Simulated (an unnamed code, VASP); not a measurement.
**One calculation of Ga4P4CO, two programs**

```
Ga P C O
1.0
     7.76242    0.00000    0.00000
    -3.88121    6.72245    0.00000
     0.00000    0.00000   18.39681
Ga P C O
4 4 1 1
Direct
  0.16667 0.33333 0.23900
  0.16667 0.83333 0.23900
  0.66667 0.33333 0.23900
  0.66667 0.83333 0.23900
  0.33333 0.16667 0.21743
  0.33333 0.66667 0.21743
  0.83333 0.16667 0.21743
  0.83333 0.66667 0.21743
  0.41673 0.58327 0.29988
  0.58327 0.41673 0.29988
```

Alike in both runs: task single point; functional PBE; dispersion D3(BJ); k mesh 6 × 6 × 1; occupations gaussian, width 0.05 eV; no spin polarisation.

|  | VASP | unnamed code |
| --- | --- | --- |
| version | VASP 6.6.1 | unnamed code |
| potentials or method | VASP PAW PBE potentials, release 64 (Ga_d, P, C, O) | scalar-relativistic, plane waves, PAW |
| plane-wave cutoff (eV) | 520 | 420 |
| valence electrons in the cell | 82 | 82 |

The unnamed code gave:

```
gap on the k mesh at the Fermi level (eV) : 0.03
least direct gap on the mesh (eV)         : 0.03
rms of the force components (eV/Å)        : 2.300
```

Q: What did VASP give for the same quantities?

A: gap on the k mesh at the Fermi level (eV): 0.03; least direct gap on the mesh (eV): 0.03; rms of the force components (eV/Å): 2.284.

Atom by atom the forces differ by 0.017 eV/Å (rms over components).

Cost of the runs:

- unnamed code: 77 s of wall time on 1 thread of an Arm Neoverse V1, started by `dft run input.yaml --threads 1 --pin off --max-ram 3072MiB --backend cpu --events-out ev --progress --plain --runs-dir out`.

Each run was timed once on a shared host, so it is rough. A time includes anything else that the run computed. The unnamed code was a development build. These times show the scale of the cost.
